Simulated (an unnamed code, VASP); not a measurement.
# LiSn2 in VASP and in the unnamed code

The input INCAR:

```
SYSTEM = LiSn2
PREC = Accurate ; ENCUT = 520
EDIFF = 1E-6 ; ISMEAR = 0
SIGMA = 0.1 ; LREAL = .FALSE.
LASPH = .TRUE. ; NELM = 60
ALGO = Fast ; ISIF = 2
LWAVE = .FALSE. ; LCHARG = .TRUE.
GGA = PE ; LELF = .TRUE.
LVHAR = .TRUE. ; NBANDS = 40
```

The input KPOINTS:

```
Automatic mesh
0
G
  4 2 6
  0 0 0
```

Contents of POSCAR:

```
LiSn2
1.0
    4.9404361500      0.0000000000      0.0000000000
    0.0000000000      9.4896609689      0.0000000000
    0.0000000000      0.0000000000      3.1690287206
Li Sn
2 4
Direct
    0.0000000000      0.0000000000      0.5000000000
    0.5000000000      0.5000000000      0.5000000000
    0.9383882511      0.6609215520      0.0000000000
    0.5616117489      0.1609215520      0.0000000000
    0.4383882511      0.8390784480      0.0000000000
    0.0616117489      0.3390784480      0.0000000000
```

Input for the unnamed code:

```yaml
crystal:
  lattice:
    - [4.94043615, 0.0, 0.0]
    - [0.0, 9.4896609689, 0.0]
    - [0.0, 0.0, 3.1690287206]
  atoms:
    - { symbol: Li, position: [0.0, 0.0, 0.5] }
    - { symbol: Li, position: [0.5, 0.5, 0.5] }
    - { symbol: Sn, position: [0.9383882511, 0.660921552, 0.0] }
    - { symbol: Sn, position: [0.5616117489, 0.160921552, 0.0] }
    - { symbol: Sn, position: [0.4383882511, 0.839078448, 0.0] }
    - { symbol: Sn, position: [0.0616117489, 0.339078448, 0.0] }
basis:
  ecutwfc: 420
kpoints:
  mp_grid: { grid: [4, 2, 6] }
hamiltonian:
  xc: pbe
scf:
  occupations: { method: gaussian, width: 0.1 }
  lower_state_search: "off"
output:
  forces: true
  stress: true
  eigenvalues: true
```

Change from the starting cell: the structure that the rattled cell fell into.

Alike in both runs: task single point; functional PBE; k mesh 4 × 2 × 6; occupations gaussian, width 0.1 eV; no spin polarisation.

|  | VASP | unnamed code |
| --- | --- | --- |
| version | VASP 6.6.1 | unnamed code |
| potentials or method | VASP PAW PBE potentials, release 64 (Li_sv, Sn_d) | scalar-relativistic, plane waves, PAW |
| plane-wave cutoff (eV) | 520 | 420 |
| valence electrons in the cell | 62 | 62 |

|  | VASP | unnamed code | unnamed code less VASP |
| --- | --- | --- | --- |
| gap on the k mesh at the Fermi level (eV) | none | none | - |
| rms of the force components (eV/Å) | 0.069 | 0.069 | -0.0001 |

Atom by atom the forces differ by 0.000 eV/Å (rms over components). A gap of «none» marks a metal or a gap that the smearing closes. With one functional, cell and mesh, what is left measures potentials, basis and numerics.

Noted on VASP's run: the cutoff is under 1.25 times that of the potentials, so the pressure is a little rough.

Time and hardware:

- unnamed code: 6.7 s of wall time on 1 thread of an Arm Neoverse V2, started by `dft run input.yaml --threads 1 --pin off --max-ram 2048MiB --backend cpu --events-out ev --progress --plain --runs-dir out`.

Each time is that of a single run on a shared host, so it is rough. A time includes anything else that the run computed. The unnamed code was a development build. These times show the scale of the cost.
